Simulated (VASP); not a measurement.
# Sr2AlO (P-3m1) in VASP: single point with PBE

Aim: the single point of Sr2AlO with PBE.

Program: VASP 6.6.1. These are calculated values, not measurements. Logs are shortened: lines on timing, memory, paths and dates and some standing lists are left out, and cuts for length are marked.

### 1 The cell of the first run

The structure is trigonal, space group P-3m1 (No. 164). Conventional cell: a = 3.723 Å, b = 3.723 Å, c = 7.934 Å, α = 90.00°, β = 90.00°, γ = 120.00°. Within 3.4 Å of Sr (site symmetry 3m) lie 3 O at 2.59 Å and 3 Al at 3.32 Å. Within 4.4 Å of Al (site symmetry -3m) lie 6 Sr at 3.32 Å and 6 Al at 3.72 Å and 2 O at 3.97 Å. Within 3.4 Å of O (site symmetry -3m) lie 6 Sr at 2.59 Å.

The cell was generated, and may not be a known phase.

### 2 Single point, PBE

INCAR reads:

```
  PREC = Accurate
  ENCUT = 600
  EDIFF = 1E-6
  ISMEAR = 0
  SIGMA = 0.1
  LREAL = False
  LASPH = True
  NELM = 120
  ALGO = Normal
  ISIF = 2
  LWAVE = False
  LCHARG = False
  GGA = PE
  NBANDS = 22
  GGA_COMPAT = False
```

KPOINTS reads:

```
regular mesh
0
Gamma
  6 6 2
```

POSCAR reads:

```
Sr2AlO
1.0
    3.7230736715      0.0000000000      0.0000000000
   -1.8615368357      3.2242763797      0.0000000000
    0.0000000000      0.0000000000      7.9339288787
Sr Al O
2 1 1
Direct
    0.3333333333      0.6666666667      0.1818744725
    0.6666666667      0.3333333333      0.8181255275
    0.0000000000      0.0000000000      0.5000000000
    0.0000000000      0.0000000000      0.0000000000
```

Potentials or basis: VASP PAW PBE potentials, release 64 (Sr_sv, Al, O).

The run is started by

```bash
$ cat potpaw_PBE.64/Sr_sv/POTCAR potpaw_PBE.64/Al/POTCAR potpaw_PBE.64/O/POTCAR > POTCAR
$ mpirun -np 1 vasp_std > vasp.out
```

OUTCAR:

```text
PREC = Accurate
   ENCUT = 600
   EDIFF = 1E-6
   ISMEAR = 0
   LREAL = False
   LASPH = True
   NELM = 120
   ISIF = 2
   GGA = PE

 ion  position               nearest neighbor table
   1  0.333  0.667  0.182-   4 2.59   4 2.59   4 2.59   3 3.32   3 3.32   3 3.32   2 3.60   2 3.60
                             2 3.60
   2  0.667  0.333  0.818-   4 2.59   4 2.59   4 2.59   3 3.32   3 3.32   3 3.32   1 3.60   1 3.60
                             1 3.60
   3  0.000  0.000  0.500-   1 3.32   2 3.32   1 3.32   2 3.32   2 3.32   1 3.32
   4  0.000  0.000  0.000-   1 2.59   2 2.59   1 2.59   2 2.59   2 2.59   1 2.59

  LATTYP: Found a hexagonal cell.
 ALAT       =     3.7230736715
 C/A-ratio  =     2.1310158162

  Lattice vectors:

 A1 = (   3.7230736715,   0.0000000000,   0.0000000000)
 A2 = (  -1.8615368357,   3.2242763797,   0.0000000000)
 A3 = (   0.0000000000,   0.0000000000,   7.9339288787)

Analysis of symmetry for initial positions (statically):
=====================================================================
 Subroutine PRICEL returns:
 Original cell was already a primitive cell.

 Routine SETGRP: Setting up the symmetry group for a
 hexagonal supercell.

 Subroutine GETGRP returns: Found 12 space group operations
 (whereof 12 operations were pure point group operations)
 out of a pool of 24 trial point group operations.

The static configuration has the point symmetry D_3d.

Analysis of symmetry for dynamics (positions and initial velocities):
=====================================================================
 Subroutine PRICEL returns:
 Original cell was already a primitive cell.

 Routine SETGRP: Setting up the symmetry group for a
 hexagonal supercell.

 Subroutine GETGRP returns: Found 12 space group operations
 (whereof 12 operations were pure point group operations)
 out of a pool of 24 trial point group operations.

The dynamic configuration has the point symmetry D_3d.

 Subroutine INISYM returns: Found 12 space group operations
 (whereof 12 operations are pure point group operations),
 and found     1 'primitive' translations

----------------------------------------------------------------------------------------

                                     Primitive cell

  volume of cell :      95.2406

  direct lattice vectors                    reciprocal lattice vectors
     3.723073671  0.000000000  0.000000000     0.268595276  0.155073555  0.000000000
    -1.861536836  3.224276380  0.000000000     0.000000000  0.310147110  0.000000000
     0.000000000  0.000000000  7.933928879     0.000000000  0.000000000  0.126040958

  length of vectors
     3.723073671  3.723073671  7.933928879     0.310147110  0.310147110  0.126040958

  position of ions in fractional coordinates (direct lattice)
     0.333333333  0.666666667  0.181874472
     0.666666667  0.333333333  0.818125528
     0.000000000  0.000000000  0.500000000
     0.000000000  0.000000000  0.000000000

  ion indices of the primitive-cell ions
   primitive index   ion index
                 1           1
                 2           2
                 3           3
                 4           4

----------------------------------------------------------------------------------------

 KPOINTS: regular mesh

Automatic generation of k-mesh.
 Grid dimensions read from file:
 generate k-points for:    6    6    2

 Generating k-lattice:

  Cartesian coordinates                     Fractional coordinates (reciprocal lattice)
     0.044765879  0.025845592  0.000000000     0.166666667  0.000000000  0.000000000
     0.000000000  0.051691185  0.000000000     0.000000000  0.166666667  0.000000000
     0.000000000  0.000000000  0.063020479     0.000000000  0.000000000  0.500000000

  Length of vectors
     0.051691185  0.051691185  0.063020479

  Shift w.r.t. Gamma in fractional coordinates (k-lattice)
     0.000000000  0.000000000  0.000000000

 Subroutine IBZKPT returns following result:
 ===========================================

 Found     14 irreducible k-points:

 Following reciprocal coordinates:
            Coordinates               Weight
  0.000000  0.000000  0.000000      1.000000
  0.166667  0.000000  0.000000      6.000000
  0.333333  0.000000  0.000000      6.000000
  0.500000  0.000000  0.000000      3.000000
  0.166667  0.166667  0.000000      6.000000
  0.333333  0.166667  0.000000     12.000000
  0.333333  0.333333  0.000000      2.000000
  0.000000  0.000000  0.500000      1.000000
  0.166667  0.000000  0.500000      6.000000
  0.333333  0.000000  0.500000      6.000000
  0.500000  0.000000  0.500000      3.000000
  0.166667  0.166667  0.500000      6.000000
  0.333333  0.166667  0.500000     12.000000
  0.333333  0.333333  0.500000      2.000000
   k-points           NKPTS =     14   k-points in BZ     NKDIM =     14   number of bands    NBANDS=     22
   number of dos      NEDOS =    301   number of ions     NIONS =      4
   total plane-waves  NPLWV =  57600
   dimension x,y,z NGX =    30 NGY =   30 NGZ =   64
   dimension x,y,z NGXF=    60 NGYF=   60 NGZF=  128
   ions per type =               2   1   1
   NGX,Y,Z   is equivalent  to a cutoff of  13.40, 13.40, 13.41 a.u.
   NGXF,Y,Z  is equivalent  to a cutoff of  26.79, 26.79, 26.82 a.u.
 SYSTEM =  unknown system
   PREC   = accura    normal or accurate (medium, high low for compatibility)
   ISTART =      0    job   : 0-new  1-cont  2-samecut
   ICHARG =      2    charge: 1-file 2-atom 10-const
   ISPIN  =      1    spin polarized calculation?
   LNONCOLLINEAR =      F non collinear calculations
   LSORBIT =      F    spin-orbit coupling
   LASPH  =      T    aspherical Exc in radial PAW
   ENCUT  =  600.0 eV  44.10 Ry    6.64 a.u.   7.44  7.44 15.85*2*pi/ulx,y,z
   NELM   =    120;   NELMIN=  2; NELMDL= -5     # of ELM steps
   EDIFF  = 0.1E-05   stopping-criterion for ELM
   LREAL  =      F    real-space projection
   EDIFFG = 0.1E-04   stopping-criterion for IOM
   NSW    =      0    number of steps for IOM
   IBRION =     -1    ionic relax: 0-MD 1-quasi-New 2-CG
   NFREE  =      0    steps in history (QN), initial steepest desc. (CG)
   ISIF   =      2    stress and relaxation
   ISYM   =      2    0-nonsym 1-usesym 2-fastsym
   POTIM  = 0.5000    time-step for ionic-motion
   TEBEG  =    0.0;   TEEND  =   0.0 temperature during run
   PSTRESS=    0.0 pullay stress
   NELECT =      29.0000    total number of electrons
   NUPDOWN=      -1.0000    fix difference up-down
   EMIN   =  10.00;   EMAX   =-10.00  energy-range for DOS
   EFERMI =   0.00;   METHOD = LEGACY
   ISMEAR =     0;   SIGMA  =   0.10  broadening in eV -4-tet -1-fermi 0-gaus
   EFERMI_NEDOS =   21; number of points for ismear=-14 and -15
   IALGO  =     38    algorithm
   IMIX   =      4    mixing-type and parameters
     AMIX     =   0.40;   BMIX     =  1.00
     AMIX_MAG =   1.60;   BMIX_MAG =  1.00
  volume/ion in A,a.u.               =      23.81       160.68
  Fermi-wavevector in a.u.,A,eV,Ry     =   1.101370  2.081288 16.504097  1.213017
  Thomas-Fermi vector in A             =   2.237797
   LORBIT       =      0    0 simple, 1 ext, 2 COOP (PROOUT), +10 PAW based schemes
   GGA     = PE    functional components
   LHFCALC =     F    Hartree Fock is set to
   AEXX    =    0.0000 exact exchange contribution
   IVDW    =     0    specifies the selected vdW correction
   LEPSILON=     F    determine dielectric tensor
   LRPA    =     F    only Hartree local field effects (RPA)
 non-spin polarized calculation
 Gauss-broadening in eV      SIGMA  =   0.10
  energy-cutoff  :      600.00
  volume of cell :       95.24
 maximum number of plane-waves:      3217
 NGX is ok and might be reduce to    30
   NGX = 15   NGY = 15   NGZ = 31

 number of electron      28.9999999 magnetization

 Free energy of the ion-electron system (eV)
  ---------------------------------------------------
  ext. energy  EPLUGINS =         0.00000000
  ---------------------------------------------------
  free energy    TOTEN  =       -16.67522691 eV

  energy without entropy =      -16.66392085  energy(sigma->0) =      -16.66957388

 E-fermi :   3.9145     XC(G=0):  -9.1786

 val. band max:        3.8562718109   @ k =   0.3333   0.3333   0.5000
 cond. band min:       3.9483589696   @ k =   0.3333   0.1667   0.0000
 fundamental gap:      0.0920871586
 Fermi energy:         3.9145368309

 k-point     1 :       0.0000    0.0000    0.0000
  band No.  band energies     occupation
      1     -31.7185      2.00000
      2     -31.6421      2.00000
      3     -15.3122      2.00000
      4     -13.5422      2.00000
      5     -13.5222      2.00000
      6     -13.5222      2.00000
[... 14 lines left out ...]
     21       7.6775      0.00000
     22       8.5290      0.00000

 k-point     2 :       0.1667    0.0000    0.0000
  band No.  band energies     occupation
      1     -31.6980      2.00000
      2     -31.6311      2.00000
      3     -15.3010      2.00000
      4     -13.7452      2.00000
      5     -13.6358      2.00000
      6     -13.5791      2.00000
[... 14 lines left out ...]
     21       7.8199      0.00000
     22       8.6357      0.00000

 k-point     3 :       0.3333    0.0000    0.0000
  band No.  band energies     occupation
      1     -31.6539      2.00000
      2     -31.6113      2.00000
      3     -15.3442      2.00000
      4     -14.0289      2.00000
      5     -13.7739      2.00000
      6     -13.6759      2.00000
[... 14 lines left out ...]
     21       8.5317      0.00000
     22       8.7059      0.00000
[... 226 lines left out ...]
 k-point    13 :       0.3333    0.1667    0.5000
  band No.  band energies     occupation
      1     -31.6285      2.00000
      2     -31.6047      2.00000
      3     -15.3606      2.00000
      4     -14.0808      2.00000
      5     -13.8620      2.00000
      6     -13.7374      2.00000
[... 14 lines left out ...]
     21       8.7612      0.00000
     22       8.9306      0.00000

 k-point    14 :       0.3333    0.3333    0.5000
  band No.  band energies     occupation
      1     -31.6085      2.00000
      2     -31.6085      2.00000
      3     -15.3408      2.00000
      4     -14.0173      2.00000
      5     -14.0173      2.00000
      6     -13.8577      2.00000
[... 14 lines left out ...]
     21       8.8647      0.00000
     22       9.1113      0.00000

------------------------ aborting loop because EDIFF is reached ----------------------------------------

  FORCE on cell =-STRESS in cart. coord.  units (eV):
  Direction    XX          YY          ZZ          XY          YZ          ZX
  --------------------------------------------------------------------------------------
  -------------------------------------------------------------------------------------
  Total        0.3705666      0.3705666      3.3265349      0.0000000      0.0000000      0.0000000
  in kB        6.2338261      6.2338261     55.9603570      0.0000000      0.0000000      0.0000000
  external PRESSURE =      22.8093364 kB  Pullay stress =       0.0000000 kB

 VOLUME and BASIS-vectors are now :
 -----------------------------------------------------------------------------
  energy-cutoff  :      600.00
  volume of cell :       95.24
      direct lattice vectors                 reciprocal lattice vectors
     3.723073671  0.000000000  0.000000000     0.268595276  0.155073555  0.000000000
    -1.861536836  3.224276380  0.000000000     0.000000000  0.310147110  0.000000000
     0.000000000  0.000000000  7.933928879     0.000000000  0.000000000  0.126040958

 POSITION                                       TOTAL-FORCE (eV/Angst)
 -----------------------------------------------------------------------------------
     -0.00000      2.14952      1.44298        -0.000000      0.000000      0.169472
      1.86154      1.07476      6.49095         0.000000     -0.000000     -0.169472
      0.00000      0.00000      3.96696         0.000000      0.000000      0.000000
      0.00000      0.00000      0.00000         0.000000      0.000000      0.000000
 -----------------------------------------------------------------------------------
    total drift:                               -0.000000      0.000000     -0.000000

  FREE ENERGIE OF THE ION-ELECTRON SYSTEM (eV)
  ---------------------------------------------------
  free  energy   TOTEN  =       -16.6752269124 eV

  energy  without entropy=      -16.6639208490  energy(sigma->0) =      -16.66957388
```

Wall time 33 s (1 thread of Intel Xeon (Emerald Rapids), shared host); peak memory 0.25 GiB.

Results:

- Free energy: -16.6752 eV
- Pressure: 2.3 GPa
- Largest force: 0.169 eV/Å
- Band gap on the k mesh: zero (an odd number of electrons rules out a gap without spin polarisation)

Forces in eV/Å, atoms in the order of the input:
```
Sr   0.000  0.000  0.169
Sr   0.000  0.000 -0.169
Al   0.000  0.000  0.000
O    0.000  0.000  0.000
```

Stress tensor (GPa, compression positive):
```
0.62 0.00 0.00
0.00 0.62 0.00
0.00 0.00 5.60
```

Caveat: the k points lie up to 0.40 Å⁻¹ apart, too coarse for converged energies and pressures of a metal.

The gap in the log of VASP goes by the Fermi energy; the results here count the filled bands.